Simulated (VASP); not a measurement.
# HfS2 in VASP: single point with PBEsol+D3(BJ)

Aim: the single point of HfS2 with PBEsol+D3(BJ).

Program: VASP 6.6.1. These are calculated values, not measurements. Logs are shortened: lines on timing, memory, paths and dates and some standing lists are left out, and cuts for length are marked.

**1. The cell of the first run**

The cell holds a slab with vacuum, 3 atoms: a = 3.444 Å, b = 3.444 Å, c = 24.700 Å, α = 90.00°, β = 90.00°, γ = 120.00°.

**2. Single point, PBEsol+D3(BJ)**

INCAR

```
  ALGO = Normal
  DIPOL = 0.5 0.5 0.634
  EDIFF = 1E-6
  ENCUT = 400
  GGA = PS
  GGA_COMPAT = F
  IDIPOL = 3
  ISIF = 2
  ISMEAR = 0
  IVDW = 12
  LASPH = T
  LCHARG = T
  LDIPOL = T
  LELF = T
  LREAL = F
  LVACPOTAV = T
  LVHAR = T
  LWAVE = F
  NBANDS = 18
  NELM = 120
  NELMDL = -8
  PREC = Accurate
  SIGMA = 0.04
```

KPOINTS

```
k-points
0
Gamma
  12 12 1
```

POSCAR

```
HfS2
1.0
    3.4439768470      0.0000000000      0.0000000000
   -1.7219884235      2.9825714395      0.0000000000
    0.0000000000      0.0000000000     24.7000000000
S Hf
2 1
Direct
    0.3333333333      0.6666666667      0.5728219728
    0.0000000000      0.0000000000      0.6953297062
    0.6666666667      0.3333333333      0.6342924408
```

Potentials or basis: VASP PAW PBE potentials, release 64 (S, Hf_pv).

Launch:

```console
> cat potpaw_PBE.64/S/POTCAR potpaw_PBE.64/Hf_pv/POTCAR > POTCAR
> mpirun -np 1 vasp_std > vasp.out
```

OUTCAR:

```text
EDIFF = 1E-6
   ENCUT = 400
   GGA = PS
   ISIF = 2
   ISMEAR = 0
   IVDW = 12
   LASPH = T
   LREAL = F
   NELM = 120
   NELMDL = -8
   PREC = Accurate
 IVDW          = 12

 ion  position               nearest neighbor table
   1  0.333  0.667  0.573-   3 2.50   3 2.50   3 2.50
   2  0.000  0.000  0.695-   3 2.50   3 2.50   3 2.50
   3  0.667  0.333  0.634-   2 2.50   2 2.50   2 2.50   1 2.50   1 2.50   1 2.50

  LATTYP: Found a hexagonal cell.
 ALAT       =     3.4439768470
 C/A-ratio  =     7.1719413624

  Lattice vectors:

 A1 = (   3.4439768470,   0.0000000000,   0.0000000000)
 A2 = (  -1.7219884235,   2.9825714395,   0.0000000000)
 A3 = (   0.0000000000,   0.0000000000,  24.7000000000)

Analysis of symmetry for initial positions (statically):
=====================================================================
 Subroutine PRICEL returns:
 Original cell was already a primitive cell.

 Routine SETGRP: Setting up the symmetry group for a
 hexagonal supercell.

 Subroutine GETGRP returns: Found  6 space group operations
 (whereof  6 operations were pure point group operations)
 out of a pool of 24 trial point group operations.

The static configuration has the point symmetry C_3v.

Analysis of symmetry for dynamics (positions and initial velocities):
=====================================================================
 Subroutine PRICEL returns:
 Original cell was already a primitive cell.

 Routine SETGRP: Setting up the symmetry group for a
 hexagonal supercell.

 Subroutine GETGRP returns: Found  6 space group operations
 (whereof  6 operations were pure point group operations)
 out of a pool of 24 trial point group operations.

The dynamic configuration has the point symmetry C_3v.

 Subroutine INISYM returns: Found  6 space group operations
 (whereof  6 operations are pure point group operations),
 and found     1 'primitive' translations

----------------------------------------------------------------------------------------

                                     Primitive cell

  volume of cell :     253.7161

  direct lattice vectors                    reciprocal lattice vectors
     3.443976847  0.000000000  0.000000000     0.290361998  0.167640578  0.000000000
    -1.721988424  2.982571440  0.000000000     0.000000000  0.335281156  0.000000000
     0.000000000  0.000000000 24.700000000     0.000000000  0.000000000  0.040485830

  length of vectors
     3.443976847  3.443976847 24.700000000     0.335281156  0.335281156  0.040485830

  position of ions in fractional coordinates (direct lattice)
     0.333333333  0.666666667  0.572821973
     0.000000000  0.000000000  0.695329706
     0.666666667  0.333333333  0.634292441

  ion indices of the primitive-cell ions
   primitive index   ion index
                 1           1
                 2           2
                 3           3

----------------------------------------------------------------------------------------

 KPOINTS: k-points

Automatic generation of k-mesh.
 Grid dimensions read from file:
 generate k-points for:   12   12    1

 Generating k-lattice:

  Cartesian coordinates                     Fractional coordinates (reciprocal lattice)
     0.024196833  0.013970048  0.000000000     0.083333333 -0.000000000  0.000000000
     0.000000000  0.027940096  0.000000000     0.000000000  0.083333333  0.000000000
     0.000000000  0.000000000  0.040485830     0.000000000  0.000000000  1.000000000

  Length of vectors
     0.027940096  0.027940096  0.040485830

  Shift w.r.t. Gamma in fractional coordinates (k-lattice)
     0.000000000  0.000000000  0.000000000

 Subroutine IBZKPT returns following result:
 ===========================================

 Found     19 irreducible k-points:

 Following reciprocal coordinates:
            Coordinates               Weight
  0.000000  0.000000  0.000000      1.000000
  0.083333  0.000000  0.000000      6.000000
  0.166667  0.000000  0.000000      6.000000
  0.250000  0.000000  0.000000      6.000000
  0.333333  0.000000  0.000000      6.000000
  0.416667  0.000000  0.000000      6.000000
[... 11 lines left out ...]
  0.333333  0.250000  0.000000     12.000000
  0.333333  0.333333  0.000000      2.000000
   k-points           NKPTS =     19   k-points in BZ     NKDIM =     19   number of bands    NBANDS=     18
   number of dos      NEDOS =    301   number of ions     NIONS =      3
   total plane-waves  NPLWV =  93312
   dimension x,y,z NGX =    24 NGY =   24 NGZ =  162
   dimension x,y,z NGXF=    48 NGYF=   48 NGZF=  324
   ions per type =               2   1
   NGX,Y,Z   is equivalent  to a cutoff of  11.59, 11.59, 10.90 a.u.
   NGXF,Y,Z  is equivalent  to a cutoff of  23.17, 23.17, 21.81 a.u.
 SYSTEM =  unknown system
   PREC   = accura    normal or accurate (medium, high low for compatibility)
   ISTART =      0    job   : 0-new  1-cont  2-samecut
   ICHARG =      2    charge: 1-file 2-atom 10-const
   ISPIN  =      1    spin polarized calculation?
   LNONCOLLINEAR =      F non collinear calculations
   LSORBIT =      F    spin-orbit coupling
   LASPH  =      T    aspherical Exc in radial PAW
   ENCUT  =  400.0 eV  29.40 Ry    5.42 a.u.   5.62  5.62 40.28*2*pi/ulx,y,z
   NELM   =    120;   NELMIN=  2; NELMDL= -8     # of ELM steps
   EDIFF  = 0.1E-05   stopping-criterion for ELM
   LREAL  =      F    real-space projection
   EDIFFG = 0.1E-04   stopping-criterion for IOM
   NSW    =      0    number of steps for IOM
   IBRION =     -1    ionic relax: 0-MD 1-quasi-New 2-CG
   NFREE  =      0    steps in history (QN), initial steepest desc. (CG)
   ISIF   =      2    stress and relaxation
   ISYM   =      2    0-nonsym 1-usesym 2-fastsym
   POTIM  = 0.5000    time-step for ionic-motion
   TEBEG  =    0.0;   TEEND  =   0.0 temperature during run
   PSTRESS=    0.0 pullay stress
   NELECT =      22.0000    total number of electrons
   NUPDOWN=      -1.0000    fix difference up-down
   EMIN   =  10.00;   EMAX   =-10.00  energy-range for DOS
   EFERMI =   0.00;   METHOD = LEGACY
   ISMEAR =     0;   SIGMA  =   0.04  broadening in eV -4-tet -1-fermi 0-gaus
   EFERMI_NEDOS =   21; number of points for ismear=-14 and -15
   IALGO  =     38    algorithm
   IMIX   =      4    mixing-type and parameters
     AMIX     =   0.40;   BMIX     =  1.00
     AMIX_MAG =   1.60;   BMIX_MAG =  1.00
  volume/ion in A,a.u.               =      84.57       570.72
  Fermi-wavevector in a.u.,A,eV,Ry     =   0.724602  1.369300  7.143719  0.525049
  Thomas-Fermi vector in A             =   1.815113
   LORBIT       =      0    0 simple, 1 ext, 2 COOP (PROOUT), +10 PAW based schemes
   GGA     = PS    functional components
   LHFCALC =     F    Hartree Fock is set to
   AEXX    =    0.0000 exact exchange contribution
   IVDW    =    12    specifies the selected vdW correction
   LEPSILON=     F    determine dielectric tensor
   LRPA    =     F    only Hartree local field effects (RPA)
 non-spin polarized calculation
 Gauss-broadening in eV      SIGMA  =   0.04
  energy-cutoff  :      400.00
  volume of cell :      253.72
 maximum number of plane-waves:      4649
 NGX is ok and might be reduce to    24
   NGX = 11   NGY = 11   NGZ = 81

 number of electron      21.9999995 magnetization

 dipolmoment           0.000000      0.000000     -0.002035 electrons x Angstroem

 Free energy of the ion-electron system (eV)
  ---------------------------------------------------
  ext. energy  EPLUGINS =         0.00000000
  ---------------------------------------------------
  free energy    TOTEN  =       -23.89999952 eV

  energy without entropy =      -23.89999952  energy(sigma->0) =      -23.89999952

 E-fermi :  -3.2842     XC(G=0):  -2.8498

 val. band max:       -3.4491028667   @ k =   0.0000   0.0000   0.0000
 cond. band min:      -2.9548347396   @ k =   0.5000   0.0000   0.0000
 fundamental gap:      0.4942681271
 Fermi energy:        -3.2842480483

 k-point     1 :       0.0000    0.0000    0.0000
  band No.  band energies     occupation
      1     -34.0505      2.00000
      2     -33.8870      2.00000
      3     -33.8870      2.00000
      4     -16.9682      2.00000
      5     -15.5056      2.00000
      6      -8.4128      2.00000
[... 10 lines left out ...]
     17       2.0663      0.00000
     18       2.1335      0.00000

 k-point     2 :       0.0833    0.0000    0.0000
  band No.  band energies     occupation
      1     -34.0458      2.00000
      2     -33.9104      2.00000
      3     -33.8922      2.00000
      4     -16.8693      2.00000
      5     -15.5010      2.00000
      6      -8.2973      2.00000
[... 10 lines left out ...]
     17       2.0427      0.00000
     18       2.3184      0.00000

 k-point     3 :       0.1667    0.0000    0.0000
  band No.  band energies     occupation
      1     -34.0330      2.00000
      2     -33.9734      2.00000
      3     -33.9062      2.00000
      4     -16.5909      2.00000
      5     -15.4871      2.00000
      6      -7.9792      2.00000
[... 10 lines left out ...]
     17       2.5495      0.00000
     18       2.7636      0.00000

 k-point     4 :       0.2500    0.0000    0.0000
  band No.  band energies     occupation
      1     -34.0590      2.00000
      2     -34.0146      2.00000
      3     -33.9254      2.00000
      4     -16.1943      2.00000
      5     -15.4551      2.00000
      6      -7.6759      2.00000
[... 10 lines left out ...]
     17       3.1608      0.00000
     18       3.3808      0.00000

 k-point     5 :       0.3333    0.0000    0.0000
  band No.  band energies     occupation
      1     -34.1420      2.00000
      2     -33.9969      2.00000
      3     -33.9444      2.00000
      4     -15.8242      2.00000
      5     -15.3469      2.00000
      6      -8.0513      2.00000
[... 10 lines left out ...]
     17       3.3435      0.00000
     18       3.7875      0.00000

 k-point     6 :       0.4167    0.0000    0.0000
  band No.  band energies     occupation
      1     -34.2019      2.00000
      2     -33.9839      2.00000
      3     -33.9583      2.00000
      4     -15.6731      2.00000
      5     -15.0981      2.00000
      6      -8.6885      2.00000
[... 10 lines left out ...]
     17       3.0041      0.00000
     18       3.3587      0.00000

 k-point     7 :       0.5000    0.0000    0.0000
  band No.  band energies     occupation
      1     -34.2236      2.00000
      2     -33.9791      2.00000
      3     -33.9633      2.00000
      4     -15.6477      2.00000
      5     -14.9617      2.00000
      6      -8.9541      2.00000
[... 10 lines left out ...]
     17       2.7970      0.00000
     18       4.2835      0.00000

 k-point     8 :       0.0833    0.0833    0.0000
  band No.  band energies     occupation
      1     -34.0370      2.00000
      2     -33.9524      2.00000
      3     -33.9030      2.00000
      4     -16.6802      2.00000
      5     -15.4921      2.00000
      6      -8.0770      2.00000
[... 10 lines left out ...]
     17       2.4226      0.00000
     18       2.6282      0.00000
[... 124 lines left out ...]
     17       4.0254      0.00000
     18       4.3325      0.00000

 k-point    15 :       0.3333    0.1667    0.0000
  band No.  band energies     occupation
      1     -34.1804      2.00000
      2     -34.0087      2.00000
      3     -33.9790      2.00000
      4     -15.4920      2.00000
      5     -15.1474      2.00000
      6      -8.3649      2.00000
[... 10 lines left out ...]
     17       3.8035      0.00000
     18       4.2762      0.00000

 k-point    16 :       0.4167    0.1667    0.0000
  band No.  band energies     occupation
      1     -34.1947      2.00000
      2     -34.0175      2.00000
      3     -33.9752      2.00000
      4     -15.4774      2.00000
      5     -15.0232      2.00000
      6      -8.5754      2.00000
[... 10 lines left out ...]
     17       3.7898      0.00000
     18       4.5079      0.00000

 k-point    17 :       0.2500    0.2500    0.0000
  band No.  band energies     occupation
      1     -34.1596      2.00000
      2     -34.0301      2.00000
      3     -33.9790      2.00000
      4     -15.3572      2.00000
      5     -15.2918      2.00000
      6      -8.0245      2.00000
[... 10 lines left out ...]
     17       4.2573      0.00000
     18       4.7201      0.00000

 k-point    18 :       0.3333    0.2500    0.0000
  band No.  band energies     occupation
      1     -34.1621      2.00000
      2     -34.0647      2.00000
      3     -33.9729      2.00000
      4     -15.3206      2.00000
      5     -15.1183      2.00000
      6      -8.1330      2.00000
[... 10 lines left out ...]
     17       4.3029      0.00000
     18       4.8419      0.00000

 k-point    19 :       0.3333    0.3333    0.0000
  band No.  band energies     occupation
      1     -34.1208      2.00000
      2     -34.1199      2.00000
      3     -33.9706      2.00000
      4     -15.2046      2.00000
      5     -15.1608      2.00000
      6      -7.7061      2.00000
[... 10 lines left out ...]
     17       4.2354      0.00000
     18       5.6510      0.00000

------------------------ aborting loop because EDIFF is reached ----------------------------------------

 vacuum level on the upper side and lower side of the slab       (xc-potential included)        -0.128        -0.095

 Edisp (eV)   -0.61064

 E8    (eV) :    -0.4173

  FORCE on cell =-STRESS in cart. coord.  units (eV):
  Direction    XX          YY          ZZ          XY          YZ          ZX
  --------------------------------------------------------------------------------------
  -------------------------------------------------------------------------------------
  Total       2.44354     2.44354    -0.26095    -0.00000     0.00000     0.00000
  in kB      15.43059    15.43059    -1.64786    -0.00000     0.00000     0.00000
  external pressure =        9.74 kB  Pullay stress =        0.00 kB

 VOLUME and BASIS-vectors are now :
 -----------------------------------------------------------------------------
  energy-cutoff  :      400.00
  volume of cell :      253.72
      direct lattice vectors                 reciprocal lattice vectors
     3.443976847  0.000000000  0.000000000     0.290361998  0.167640578  0.000000000
    -1.721988424  2.982571440  0.000000000     0.000000000  0.335281156  0.000000000
     0.000000000  0.000000000 24.700000000     0.000000000  0.000000000  0.040485830

 POSITION                                       TOTAL-FORCE (eV/Angst)
 -----------------------------------------------------------------------------------
     -0.00000      1.98838     14.14870        -0.000000      0.000000      0.133549
      0.00000      0.00000     17.17464        -0.000000     -0.000000     -0.019705
      1.72199      0.99419     15.66702         0.000000     -0.000000     -0.113844
 -----------------------------------------------------------------------------------
    total drift:                                0.000000     -0.000000     -0.000089

  FREE ENERGIE OF THE ION-ELECTRON SYSTEM (eV)
  ---------------------------------------------------
  free  energy   TOTEN  =       -24.5106369439 eV

  energy  without entropy=      -24.5106369439  energy(sigma->0) =      -24.51063694

 vacuum level on the upper side and lower side of the slab         2.418         2.454
```

It took 3.3 min on 1 thread of Intel Xeon 8259CL, shared host; peak memory 0.3 GiB.

Results:

| Item | Value |
| --- | --- |
| Free energy | -24.5106 eV |
| Largest force | 0.134 eV/Å |
| Band gap on the k mesh | 0.49 eV (least direct gap 1.59 eV) |
| Dispersion energy per atom | -0.204 eV |
| Ionisation potential of the upper face | 5.87 eV |

Forces in eV/Å, atoms in the order of the input:
```
S    0.000  0.000  0.134
S    0.000  0.000 -0.020
Hf   0.000  0.000 -0.114
```

Levels at points of the mesh, in eV from the valence-band top:
```csv
k point,band 8,band 9,band 10,band 11,band 12,band 13,band 14,band 15
"(0.00, 0.00, 0.00)",-2.67,-1.58,0.00,0.00,1.89,1.89,2.14,5.24
"(0.50, 0.00, 0.00)",-3.06,-2.70,-1.79,-1.09,0.49,4.54,4.90,5.79
```

Caveat: the PAW data sets were made with another functional, which shifts forces and pressure a little; spin-orbit coupling is left out, which moves the levels of the heavy elements.
